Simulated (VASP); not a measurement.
Set up this calculation in VASP 6.6.1, as the native input.

| Quantity | Value |
| --- | --- |
| Task | single point |
| Functional | r2SCAN |
| Potentials or basis | VASP PAW PBE potentials, release 64 (Zr_sv, O) |
| Cutoff | 660 eV |
| k mesh | 8 × 8 × 6 |
| Occupations | gaussian, width 0.01 eV |
| Spin | non-collinear spin, zero start, spin-orbit coupling |
| Starting moments | [[0.0, 0.0, 0.0], [0.0, 0.0, 0.0], [0.0, 0.0, 0.0], [0.0, 0.0, 0.0], [0.0, 0.0, 0.0], [0.0, 0.0, 0.0]] μB |
| Dipole correction | no |
| Further INCAR settings | ALGO = Normal; EDIFF = 1e-06; NBANDS = 64 |

ZrO2:

```
Zr O
1.0
     3.49300    0.00000    0.00000
     0.00000    3.49300    0.00000
     0.00000    0.00000    5.07035
Zr O
2 4
Direct
  0.00000 0.00000 0.00000
  0.50000 0.50000 0.50000
  0.00000 0.50000 0.28457
  0.00000 0.50000 0.78457
  0.50000 0.00000 0.71543
  0.50000 0.00000 0.21543
```

This cell differs from its parent crystal: strain -3.0%.

One way to write it, as run:

POSCAR

```
ZrO2
1.0
    3.4929976829      0.0000000000      0.0000000000
    0.0000000000      3.4929976829      0.0000000000
    0.0000000000      0.0000000000      5.0703450200
Zr O
2 4
Direct
    0.0000000000      0.0000000000      0.0000000000
    0.5000000000      0.5000000000      0.5000000000
    0.0000000000      0.5000000000      0.2845712494
    0.0000000000      0.5000000000      0.7845712494
    0.5000000000      0.0000000000      0.7154287506
    0.5000000000      0.0000000000      0.2154287506
```

INCAR.step1

```
  PREC = Accurate
  ENCUT = 660
  ISMEAR = 0
  SIGMA = 0.01
  LREAL = False
  LASPH = True
  NELM = 200
  MAGMOM = 0 0 0 0 0 0 0 0 0 0 0 0 0 0 0 0 0 0
  LSORBIT = True
  GGA_COMPAT = False
  LMAXMIX = 4
  NBANDS = 64
  GGA = PE
  ALGO = Normal
  EDIFF = 1E-5
  LWAVE = True
  LCHARG = False
  KPAR = 4
```

INCAR.step2

```
  PREC = Accurate
  ENCUT = 660
  EDIFF = 1E-6
  ISMEAR = 0
  SIGMA = 0.01
  LREAL = False
  LASPH = True
  NELM = 200
  ALGO = Normal
  ISIF = 2
  LWAVE = False
  LCHARG = False
  MAGMOM = 0 0 0 0 0 0 0 0 0 0 0 0 0 0 0 0 0 0
  LORBIT = 11
  LSORBIT = True
  GGA_COMPAT = False
  LORBMOM = True
  LMAXMIX = 4
  METAGGA = R2SCAN
  LMIXTAU = True
  NBANDS = 64
  ISTART = 1
  KPAR = 4
```

KPOINTS

```
regular mesh
0
Gamma
  8 8 6
```

Potentials or basis: VASP PAW PBE potentials, release 64 (Zr_sv, O).

The run is started by

```sh
$ cat potpaw_PBE.64/Zr_sv/POTCAR potpaw_PBE.64/O/POTCAR > POTCAR
$ cp INCAR.step1 INCAR
$ mpirun -np 4 vasp_ncl > vasp.out
$ cp INCAR.step2 INCAR
$ mpirun -np 4 vasp_ncl > vasp.out
```

It gave:

```yaml
Pressure: 22.5 GPa
Largest_force: 0.020 eV/Å
Net_moment: 0.00 μB per cell
Valence_electrons_inside_the_program's_atomic_spheres: Zr 9.64; O 5.19
```

Caveat: the cell differs from its parent crystal (strain -3.0%); the stress differs along the axes, from 18 to 25 GPa; the PAW data sets were made with another functional, which shifts forces and pressure a little.

It took 24 min on 4 MPI ranks on Oxide Virtual Turin-like Processor (shared host), peak memory 0.7 GiB a rank.
